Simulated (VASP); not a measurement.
# AlN (Cmc2_1) in VASP: further runs

The runs below take AlN through single point, with PBEsol.

All numbers are computed with VASP 6.6.1; they aren't measurements. Logs are shortened: lines on timing, memory, paths and dates and some standing lists are left out, and cuts for length are marked.

**1. The cell of the first run**

Symmetry: Cmc2_1, No. 36, orthorhombic system. Conventional cell: a = 3.145 Å, b = 5.379 Å, c = 4.971 Å, α = 90.00°, β = 90.00°, γ = 90.00°. Within 2.5 Å of Al (site symmetry m) lie 4 N at 1.89 to 1.90 Å. N (site symmetry m) has 4 Al at 1.89 to 1.90 Å within 2.5 Å.

**2. Single point, PBEsol (strained cell)**

File INCAR:

```
SYSTEM = AlN
  PREC = Accurate
  ENCUT = 600
  EDIFF = 1E-6
  ISMEAR = 0
  SIGMA = 0.02
  LREAL = .FALSE.
  LASPH = .TRUE.
  NELM = 120
  ALGO = Normal
  ISIF = 2
  LWAVE = .FALSE.
  LCHARG = .TRUE.
  GGA = PS
  LELF = .TRUE.
  LVHAR = .TRUE.
  NBANDS = 16
  GGA_COMPAT = .FALSE.
```

File KPOINTS:

```
Automatic mesh
0
G
  8 8 4
  0 0 0
```

File POSCAR:

```
AlN
1.0
    3.1447209502      0.0000000000      0.0000000000
   -1.5723604751      2.6897026833      0.0000000000
    0.0000000000      0.0000000000      4.9706222048
Al N
2 2
Direct
    0.3329614227      0.6659228455     -0.0005779895
    0.6670385773      0.3340771545      0.4994220105
    0.3321116335      0.6642232671      0.3825779895
    0.6678883665      0.3357767329      0.8825779895
```

Potentials or basis: VASP PAW PBE potentials, release 64 (Al, N).

On the command line:

```bash
$ cat potpaw_PBE.64/Al/POTCAR potpaw_PBE.64/N/POTCAR > POTCAR
$ mpirun -np 1 vasp_std > vasp.out
```

OUTCAR:

```text
SYSTEM = AlN
   PREC = Accurate
   ENCUT = 600
   EDIFF = 1E-6
   ISMEAR = 0
   LREAL = .FALSE.
   LASPH = .TRUE.
   NELM = 120
   ISIF = 2
   GGA = PS

 ion  position               nearest neighbor table
   1  0.333  0.666  0.999-   4 1.89   4 1.90   4 1.90   3 1.90   2 3.07   2 3.07   2 3.07   2 3.07
                             2 3.07   2 3.07
   2  0.667  0.334  0.499-   3 1.89   3 1.90   3 1.90   4 1.90   1 3.07   1 3.07   1 3.07   1 3.07
                             1 3.07   1 3.07
   3  0.332  0.664  0.383-   2 1.89   2 1.90   2 1.90   1 1.90
   4  0.668  0.336  0.883-   1 1.89   1 1.90   1 1.90   2 1.90

  Warning from LATTYP: Monoclinic adjustment (A1->A3, A2->A1, A3->A2)!
  LATTYP: Found a base centered orthorhombic cell.
 ALAT       =     3.1447209502
 B/A-ratio  =     1.7106145352
 C/A-ratio  =     1.5806242536

  Lattice vectors:

 A1 = (   1.5723604751,  -2.6897026833,   0.0000000000)
 A2 = (   1.5723604751,   2.6897026833,   0.0000000000)
 A3 = (   0.0000000000,   0.0000000000,   4.9706222048)

Analysis of symmetry for initial positions (statically):
=====================================================================
 Subroutine PRICEL returns:
 Original cell was already a primitive cell.

 Routine SETGRP: Setting up the symmetry group for a
 base centered orthorhombic supercell.

 Subroutine GETGRP returns: Found  4 space group operations
 (whereof  2 operations were pure point group operations)
 out of a pool of  8 trial point group operations.

The static configuration has the point symmetry C_1h.
 The point group associated with its full space group is C_2v.

Analysis of symmetry for dynamics (positions and initial velocities):
=====================================================================
 Subroutine PRICEL returns:
 Original cell was already a primitive cell.

 Routine SETGRP: Setting up the symmetry group for a
 base centered orthorhombic supercell.

 Subroutine GETGRP returns: Found  4 space group operations
 (whereof  2 operations were pure point group operations)
 out of a pool of  8 trial point group operations.

The dynamic configuration has the point symmetry C_1h.
 The point group associated with its full space group is C_2v.

 Subroutine INISYM returns: Found  4 space group operations
 (whereof  2 operations are pure point group operations),
 and found     1 'primitive' translations

----------------------------------------------------------------------------------------

                                     Primitive cell

  volume of cell :      42.0433

  direct lattice vectors                    reciprocal lattice vectors
     3.144720950  0.000000000  0.000000000     0.317993239  0.185894152  0.000000000
    -1.572360475  2.689702683  0.000000000     0.000000000  0.371788304  0.000000000
     0.000000000  0.000000000  4.970622205     0.000000000  0.000000000  0.201182057

  length of vectors
     3.144720950  3.115576670  4.970622205     0.368342688  0.371788304  0.201182057

  position of ions in fractional coordinates (direct lattice)
     0.332961423  0.665922845  0.999422010
     0.667038577  0.334077155  0.499422010
     0.332111633  0.664223267  0.382577989
     0.667888367  0.335776733  0.882577989

  ion indices of the primitive-cell ions
   primitive index   ion index
                 1           1
                 2           2
                 3           3
                 4           4

----------------------------------------------------------------------------------------

 KPOINTS: Automatic mesh

Automatic generation of k-mesh.
 Grid dimensions read from file:
 generate k-points for:    8    8    4

 Generating k-lattice:

  Cartesian coordinates                     Fractional coordinates (reciprocal lattice)
     0.039749155  0.023236769  0.000000000     0.125000000  0.000000000  0.000000000
     0.000000000  0.046473538  0.000000000     0.000000000  0.125000000  0.000000000
     0.000000000  0.000000000  0.050295514     0.000000000  0.000000000  0.250000000

  Length of vectors
     0.046042836  0.046473538  0.050295514

  Shift w.r.t. Gamma in fractional coordinates (k-lattice)
     0.000000000  0.000000000  0.000000000

 Subroutine IBZKPT returns following result:
 ===========================================

 Found     63 irreducible k-points:

 Following reciprocal coordinates:
            Coordinates               Weight
  0.000000  0.000000  0.000000      1.000000
  0.125000  0.000000  0.000000      4.000000
  0.250000  0.000000  0.000000      4.000000
  0.375000  0.000000  0.000000      4.000000
  0.500000  0.000000  0.000000      2.000000
  0.000000  0.125000  0.000000      2.000000
[... 16 lines left out ...]
  0.125000  0.000000  0.250000      8.000000
  0.250000  0.000000  0.250000      8.000000
 [... further k-points ...]
   k-points           NKPTS =     63   k-points in BZ     NKDIM =     63   number of bands    NBANDS=     16
   number of dos      NEDOS =    301   number of ions     NIONS =      4
   total plane-waves  NPLWV =  31360
   dimension x,y,z NGX =    28 NGY =   28 NGZ =   40
   dimension x,y,z NGXF=    56 NGYF=   56 NGZF=   80
   ions per type =               2   2
   NGX,Y,Z   is equivalent  to a cutoff of  14.80, 14.94, 13.38 a.u.
   NGXF,Y,Z  is equivalent  to a cutoff of  29.60, 29.88, 26.76 a.u.
 SYSTEM =  AlN
   PREC   = accura    normal or accurate (medium, high low for compatibility)
   ISTART =      0    job   : 0-new  1-cont  2-samecut
   ICHARG =      2    charge: 1-file 2-atom 10-const
   ISPIN  =      1    spin polarized calculation?
   LNONCOLLINEAR =      F non collinear calculations
   LSORBIT =      F    spin-orbit coupling
   LASPH  =      T    aspherical Exc in radial PAW
   ENCUT  =  600.0 eV  44.10 Ry    6.64 a.u.   6.28  6.22  9.93*2*pi/ulx,y,z
   NELM   =    120;   NELMIN=  2; NELMDL= -5     # of ELM steps
   EDIFF  = 0.1E-05   stopping-criterion for ELM
   LREAL  =      F    real-space projection
   EDIFFG = 0.1E-04   stopping-criterion for IOM
   NSW    =      0    number of steps for IOM
   IBRION =     -1    ionic relax: 0-MD 1-quasi-New 2-CG
   NFREE  =      0    steps in history (QN), initial steepest desc. (CG)
   ISIF   =      2    stress and relaxation
   ISYM   =      2    0-nonsym 1-usesym 2-fastsym
   POTIM  = 0.5000    time-step for ionic-motion
   TEBEG  =    0.0;   TEEND  =   0.0 temperature during run
   PSTRESS=    0.0 pullay stress
   NELECT =      16.0000    total number of electrons
   NUPDOWN=      -1.0000    fix difference up-down
   EMIN   =  10.00;   EMAX   =-10.00  energy-range for DOS
   EFERMI =   0.00;   METHOD = LEGACY
   ISMEAR =     0;   SIGMA  =   0.02  broadening in eV -4-tet -1-fermi 0-gaus
   EFERMI_NEDOS =   21; number of points for ismear=-14 and -15
   IALGO  =     38    algorithm
   IMIX   =      4    mixing-type and parameters
     AMIX     =   0.40;   BMIX     =  1.00
     AMIX_MAG =   1.60;   BMIX_MAG =  1.00
  volume/ion in A,a.u.               =      10.51        70.93
  Fermi-wavevector in a.u.,A,eV,Ry     =   1.186358  2.241892 19.149457  1.407445
  Thomas-Fermi vector in A             =   2.322532
   LORBIT       =      0    0 simple, 1 ext, 2 COOP (PROOUT), +10 PAW based schemes
   GGA     = PS    functional components
   LHFCALC =     F    Hartree Fock is set to
   AEXX    =    0.0000 exact exchange contribution
   IVDW    =     0    specifies the selected vdW correction
   LEPSILON=     F    determine dielectric tensor
   LRPA    =     F    only Hartree local field effects (RPA)
 non-spin polarized calculation
 Gauss-broadening in eV      SIGMA  =   0.02
  energy-cutoff  :      600.00
  volume of cell :       42.04
 maximum number of plane-waves:      1422
 NGX is ok and might be reduce to    28

 number of electron      16.0000000 magnetization

 Free energy of the ion-electron system (eV)
  ---------------------------------------------------
  ext. energy  EPLUGINS =         0.00000000
  ---------------------------------------------------
  free energy    TOTEN  =       -31.31171752 eV

  energy without entropy =      -31.31171752  energy(sigma->0) =      -31.31171752

 E-fermi :   6.1809     XC(G=0): -11.0789

 val. band max:        6.0450341752   @ k =   0.0000   0.0000   0.0000
 cond. band min:      10.0799470960   @ k =   0.0000   0.0000   0.0000
 fundamental gap:      4.0349129208
 Fermi energy:         6.1809330595

 k-point     1 :       0.0000    0.0000    0.0000
  band No.  band energies     occupation
      1      -9.1280      2.00000
      2      -6.9366      2.00000
      3       0.0003      2.00000
      4       5.0426      2.00000
      5       5.1543      2.00000
      6       5.7306      2.00000
[... 8 lines left out ...]
     15      18.9885      0.00000
     16      19.1059      0.00000

 k-point     2 :       0.1250    0.0000    0.0000
  band No.  band energies     occupation
      1      -8.9320      2.00000
      2      -6.8297      2.00000
      3       0.2335      2.00000
      4       4.1967      2.00000
      5       4.8748      2.00000
      6       4.9416      2.00000
[... 8 lines left out ...]
     15      18.6201      0.00000
     16      18.9614      0.00000

 k-point     3 :       0.2500    0.0000    0.0000
  band No.  band energies     occupation
      1      -8.3849      2.00000
      2      -6.5795      2.00000
      3       0.9047      2.00000
      4       2.4832      2.00000
      5       3.5087      2.00000
      6       4.4285      2.00000
[... 8 lines left out ...]
     15      17.9646      0.00000
     16      19.1117      0.00000

 k-point     4 :       0.3750    0.0000    0.0000
  band No.  band energies     occupation
      1      -7.6426      2.00000
      2      -6.4072      2.00000
      3       1.0540      2.00000
      4       1.8902      2.00000
      5       2.3126      2.00000
      6       4.0553      2.00000
[... 8 lines left out ...]
     15      18.0563      0.00000
     16      20.6788      0.00000
[... 324 lines left out ...]
 k-point    22 :       0.0000    0.0000    0.2500
  band No.  band energies     occupation
      1      -8.8875      2.00000
      2      -7.3816      2.00000
      3       0.8091      2.00000
      4       4.8247      2.00000
      5       5.1379      2.00000
      6       5.2456      2.00000
[... 8 lines left out ...]
     15      18.1026      0.00000
     16      18.2872      0.00000

 k-point    23 :       0.1250    0.0000    0.2500
  band No.  band energies     occupation
      1      -8.6978      2.00000
      2      -7.2486      2.00000
      3       0.9601      2.00000
      4       4.1697      2.00000
      5       4.4794      2.00000
      6       5.0042      2.00000
[... 8 lines left out ...]
     15      18.2891      0.00000
     16      18.5554      0.00000

 k-point    24 :       0.2500    0.0000    0.2500
  band No.  band energies     occupation
      1      -8.1723      2.00000
      2      -6.9153      2.00000
      3       1.2050      2.00000
      4       2.7048      2.00000
      5       3.3105      2.00000
      6       4.5772      2.00000
[... 8 lines left out ...]
     15      18.2138      0.00000
     16      19.1814      0.00000

 [... further k-points ...]
[... 5 lines left out ...]
  --------------------------------------------------------------------------------------
  -------------------------------------------------------------------------------------
  Total       -0.8633706     -0.0854184     -0.0230117      0.0000000      0.0000000      0.0000000
  in kB      -32.9011215     -3.2551044     -0.8769228      0.0000000      0.0000000      0.0000000
  external PRESSURE =     -12.3443829 kB  Pullay stress =       0.0000000 kB

 VOLUME and BASIS-vectors are now :
 -----------------------------------------------------------------------------
  energy-cutoff  :      600.00
  volume of cell :       42.04
      direct lattice vectors                 reciprocal lattice vectors
     3.144720950  0.000000000  0.000000000     0.317993239  0.185894152  0.000000000
    -1.572360475  2.689702683  0.000000000     0.000000000  0.371788304  0.000000000
     0.000000000  0.000000000  4.970622205     0.000000000  0.000000000  0.201182057

 POSITION                                       TOTAL-FORCE (eV/Angst)
 -----------------------------------------------------------------------------------
     -0.00000      1.79113      4.96775         0.000000     -0.000560     -0.000891
      1.57236      0.89857      2.48244         0.000000      0.000560     -0.000891
     -0.00000      1.78656      1.90165         0.000000     -0.000661      0.000891
      1.57236      0.90314      4.38696        -0.000000      0.000661      0.000891
 -----------------------------------------------------------------------------------
    total drift:                               -0.000000      0.000000      0.000113

  FREE ENERGIE OF THE ION-ELECTRON SYSTEM (eV)
  ---------------------------------------------------
  free  energy   TOTEN  =       -31.3117175194 eV

  energy  without entropy=      -31.3117175194  energy(sigma->0) =      -31.31171752
```

Wall time 91 s (1 thread of Intel Xeon 8259CL, shared host); peak memory 0.2 GiB.

What came out:

```yaml
Free_energy: -31.3117 eV
Pressure: -1.2 GPa
Band_gap_on_the_k_mesh: 4.03 eV
```

Levels at points of the mesh, in eV from the valence-band top:
```csv
k point,band 4,band 5,band 6,band 7,band 8,band 9,band 10,band 11,band 12,band 13
"(0.00, 0.00, 0.00)",-1.00,-0.89,-0.31,-0.24,0.00,4.03,6.41,10.45,10.76,11.02
"(0.50, 0.00, 0.00)",-4.23,-3.41,-2.13,-1.84,-0.70,5.64,5.70,8.03,10.07,10.78
"(0.00, 0.50, 0.00)",-4.17,-3.37,-2.27,-1.79,-0.81,5.47,5.62,7.90,10.12,10.53
"(0.00, 0.00, 0.50)",-3.36,-0.67,-0.67,-0.57,-0.57,6.27,6.27,10.14,10.14,11.10
"(0.50, 0.00, 0.50)",-5.70,-1.50,-1.50,-1.39,-1.39,5.15,5.15,9.08,9.08,11.62
"(0.00, 0.50, 0.50)",-5.64,-1.63,-1.63,-1.39,-1.39,5.12,5.12,9.01,9.01,11.66
```

Caveat: the cell differs from its parent crystal (strained cell); the PAW data sets were made with another functional, which shifts forces and pressure a little.

(Continued in part 2 of 2.)
